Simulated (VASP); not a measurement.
Runs of VASP 6.6.1 on MgS. The structure is that of space group R3m (No. 160), or close to it. The cells are those of the table. 

| cell | smearing | gap on the mesh (eV) | largest force (eV/Å) |
| --- | --- | --- | --- |
| a = 3.679, b = 3.679, c = 7.772 Å, angles 61.7, 61.7, 60.0°, 4 atoms | methfessel-paxton 0.15 eV | (a) | 1.10 |
| a = 3.679, b = 3.679, c = 7.564 Å, angles 60.9, 60.9, 60.0°, 4 atoms | methfessel-paxton 0.15 eV | 2.74 | 0.73 |
| a = 3.679, b = 3.679, c = 8.195 Å, angles 63.3, 63.3, 60.0°, 4 atoms | methfessel-paxton 0.0433 eV | 0.30 | 1.89 |
| a = 3.679, b = 3.679, c = 9.960 Å, angles 68.3, 68.3, 60.0°, 4 atoms | methfessel-paxton 0.15 eV | none | 1.70 |

Alike in all rows: task single point; level PBE; potentials or basis VASP PAW PBE potentials, release 64 (Mg, S); no spin polarisation; k mesh 5 × 5 × 5; cutoff (eV) 520.

**Question.** Fill in the values left out.

**Answer.** (a) 2.07.

Caveats: some runs use coarse meshes; semilocal functionals underestimate gaps, and a narrow one can read as zero (at least some runs).

A k mesh can miss the band edges.

A gap of «none» marks levels without a gap at the run's occupations.

Cost: 4 timed runs behind this (PBE single point; inputs of 4 atoms) took 32 to 53 s of wall time each, on one MPI rank of Intel Xeon 8481C. Launch command: `mpirun -np 1 vasp_std > vasp.out`. The hosts were shared, so the times are rough.
